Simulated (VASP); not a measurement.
# Sr (Fm-3m) in VASP: single point with PBEsol

Aim: the single point of Sr with PBEsol.

Everything below comes from runs of VASP 6.6.1. Logs are shortened: lines on timing, memory, paths and dates and some standing lists are left out, and cuts for length are marked.

## Step 1: The cell of the first run

It takes space group Fm-3m (No. 225, cubic). Conventional cell: a = 5.917 Å, b = 5.917 Å, c = 5.917 Å, α = 90.00°, β = 90.00°, γ = 90.00°. Sr (site symmetry m-3m) has 12 Sr at 4.18 Å within 5.5 Å.

## Step 2: Single point, PBEsol

INCAR

```
SYSTEM = Sr
ALGO = Normal
EDIFF = 1E-6
ENCUT = 500
GGA = PS
GGA_COMPAT = .FALSE.
ISIF = 2
ISMEAR = 0
LASPH = .TRUE.
LCHARG = .FALSE.
LREAL = .FALSE.
LWAVE = .FALSE.
NBANDS = 11
NELM = 120
PREC = Accurate
SIGMA = 0.1
```

KPOINTS

```
k-points
0
G
  12 12 12
  0 0 0
```

POSCAR

```
Sr
1.0
    0.0000000000      2.9584257667      2.9584257667
    2.9584257667      0.0000000000      2.9584257667
    2.9584257667      2.9584257667      0.0000000000
Sr
1
Direct
    0.0000000000      0.0000000000      0.0000000000
```

Potentials or basis: VASP PAW PBE potentials, release 64 (Sr_sv).

On the command line:

```console
cat potpaw_PBE.64/Sr_sv/POTCAR > POTCAR
mpirun -np 1 vasp_std > vasp.out
```

OUTCAR:

```text
SYSTEM = Sr
   EDIFF = 1E-6
   ENCUT = 500
   GGA = PS
   ISIF = 2
   ISMEAR = 0
   LASPH = .TRUE.
   LREAL = .FALSE.
   NELM = 120
   PREC = Accurate

 ion  position               nearest neighbor table
   1  0.000  0.000  0.000-

  LATTYP: Found a face centered cubic cell.
 ALAT       =     5.9168515334

  Lattice vectors:

 A1 = (   0.0000000000,   2.9584257667,   2.9584257667)
 A2 = (   2.9584257667,   0.0000000000,   2.9584257667)
 A3 = (   2.9584257667,   2.9584257667,   0.0000000000)

Analysis of symmetry for initial positions (statically):
=====================================================================
 Subroutine PRICEL returns:
 Original cell was already a primitive cell.

 Routine SETGRP: Setting up the symmetry group for a
 face centered cubic supercell.

 Subroutine GETGRP returns: Found 48 space group operations
 (whereof 48 operations were pure point group operations)
 out of a pool of 48 trial point group operations.

The static configuration has the point symmetry O_h .

Analysis of symmetry for dynamics (positions and initial velocities):
=====================================================================
 Subroutine PRICEL returns:
 Original cell was already a primitive cell.

 Routine SETGRP: Setting up the symmetry group for a
 face centered cubic supercell.

 Subroutine GETGRP returns: Found 48 space group operations
 (whereof 48 operations were pure point group operations)
 out of a pool of 48 trial point group operations.

The dynamic configuration has the point symmetry O_h .

 Subroutine INISYM returns: Found 48 space group operations
 (whereof 48 operations are pure point group operations),
 and found     1 'primitive' translations

----------------------------------------------------------------------------------------

                                     Primitive cell

  volume of cell :      51.7860

  direct lattice vectors                    reciprocal lattice vectors
     0.000000000  2.958425767  2.958425767    -0.169008804  0.169008804  0.169008804
     2.958425767  0.000000000  2.958425767     0.169008804 -0.169008804  0.169008804
     2.958425767  2.958425767  0.000000000     0.169008804  0.169008804 -0.169008804

  length of vectors
     4.183845843  4.183845843  4.183845843     0.292731835  0.292731835  0.292731835

[... 82 lines left out ...]
   IBRION =     -1    ionic relax: 0-MD 1-quasi-New 2-CG
   NFREE  =      0    steps in history (QN), initial steepest desc. (CG)
   ISIF   =      2    stress and relaxation
   ISYM   =      2    0-nonsym 1-usesym 2-fastsym
   POTIM  = 0.5000    time-step for ionic-motion
   TEBEG  =    0.0;   TEEND  =   0.0 temperature during run
   PSTRESS=    0.0 pullay stress
   NELECT =      10.0000    total number of electrons
   NUPDOWN=      -1.0000    fix difference up-down
   EMIN   =  10.00;   EMAX   =-10.00  energy-range for DOS
   EFERMI =   0.00;   METHOD = LEGACY
   ISMEAR =     0;   SIGMA  =   0.10  broadening in eV -4-tet -1-fermi 0-gaus
   EFERMI_NEDOS =   21; number of points for ismear=-14 and -15
   IALGO  =     38    algorithm
   IMIX   =      4    mixing-type and parameters
     AMIX     =   0.40;   BMIX     =  1.00
     AMIX_MAG =   1.60;   BMIX_MAG =  1.00
  volume/ion in A,a.u.               =      51.79       349.47
  Fermi-wavevector in a.u.,A,eV,Ry     =   0.946246  1.788146 12.182410  0.895382
  Thomas-Fermi vector in A             =   2.074226
   LORBIT       =      0    0 simple, 1 ext, 2 COOP (PROOUT), +10 PAW based schemes
   GGA     = PS    functional components
   LHFCALC =     F    Hartree Fock is set to
   AEXX    =    0.0000 exact exchange contribution
   IVDW    =     0    specifies the selected vdW correction
   LEPSILON=     F    determine dielectric tensor
   LRPA    =     F    only Hartree local field effects (RPA)
 non-spin polarized calculation
 Gauss-broadening in eV      SIGMA  =   0.10
  energy-cutoff  :      500.00
  volume of cell :       51.79
 maximum number of plane-waves:      1363
   NGX = 15   NGY = 15   NGZ = 15

 number of electron      10.0000000 magnetization

 Free energy of the ion-electron system (eV)
  ---------------------------------------------------
  ext. energy  EPLUGINS =         0.00000000
  ---------------------------------------------------
  free energy    TOTEN  =        -1.84248482 eV

  energy without entropy =       -1.83677900  energy(sigma->0) =       -1.83963191

 E-fermi :   1.7133     XC(G=0):  -7.6200

 val. band max:        1.6989230946   @ k =  -0.3333   0.3333   0.1667
 cond. band min:       1.7330391772   @ k =  -0.3333   0.3333   0.1667
 fundamental gap:      0.0341160827
 Fermi energy:         1.7132956338

 k-point     1 :       0.0000    0.0000    0.0000
  band No.  band energies     occupation
      1     -34.7177      2.00000
      2     -16.6070      2.00000
      3     -16.6070      2.00000
      4     -16.6070      2.00000
      5      -2.0488      2.00000
      6       4.0981      0.00000
      7       4.0981      0.00000
      8       4.0981      0.00000
      9       5.6722      0.00000
     10       5.6722      0.00000
     11       9.0021      0.00000
[... 309 lines left out ...]
 k-point    24 :      -0.4167    0.1667    0.0000
  band No.  band energies     occupation
      1     -34.6970      2.00000
      2     -16.8301      2.00000
      3     -16.6849      2.00000
      4     -16.6493      2.00000
      5       0.9127      2.00000
      6       1.8440      0.06459
      7       3.3176      0.00000
      8       4.2794      0.00000
      9       6.4672      0.00000
     10       6.7797      0.00000
     11       7.5177      0.00000

 [... further k-points ...]

------------------------ aborting loop because EDIFF is reached ----------------------------------------

  FORCE on cell =-STRESS in cart. coord.  units (eV):
  Direction    XX          YY          ZZ          XY          YZ          ZX
  --------------------------------------------------------------------------------------
  -------------------------------------------------------------------------------------
  Total        0.0090537      0.0090537      0.0090537     -0.0000000      0.0000000     -0.0000000
  in kB        0.2801063      0.2801063      0.2801063     -0.0000000      0.0000000     -0.0000000
  external PRESSURE =       0.2801063 kB  Pullay stress =       0.0000000 kB

 VOLUME and BASIS-vectors are now :
 -----------------------------------------------------------------------------
  energy-cutoff  :      500.00
  volume of cell :       51.79
      direct lattice vectors                 reciprocal lattice vectors
     0.000000000  2.958425767  2.958425767    -0.169008804  0.169008804  0.169008804
     2.958425767  0.000000000  2.958425767     0.169008804 -0.169008804  0.169008804
     2.958425767  2.958425767  0.000000000     0.169008804  0.169008804 -0.169008804

 POSITION                                       TOTAL-FORCE (eV/Angst)
 -----------------------------------------------------------------------------------
      0.00000      0.00000      0.00000         0.000000      0.000000     -0.000000
 -----------------------------------------------------------------------------------
    total drift:                                0.000000      0.000000      0.000000

  FREE ENERGIE OF THE ION-ELECTRON SYSTEM (eV)
  ---------------------------------------------------
  free  energy   TOTEN  =        -1.8424848191 eV

  energy  without entropy=       -1.8367790020  energy(sigma->0) =       -1.83963191
```

Wall time 25 s (1 thread of Intel Xeon 8481C, shared host); peak memory 0.19 GiB.

What came out:

* Free energy: -1.8425 eV
* Pressure: 0.0 GPa
* Band gap on the k mesh: zero (filled and empty bands overlap)

Caveat: the PAW data sets were made with another functional, which shifts forces and pressure a little.

The gap in the log of VASP goes by the Fermi energy; the results here count the filled bands.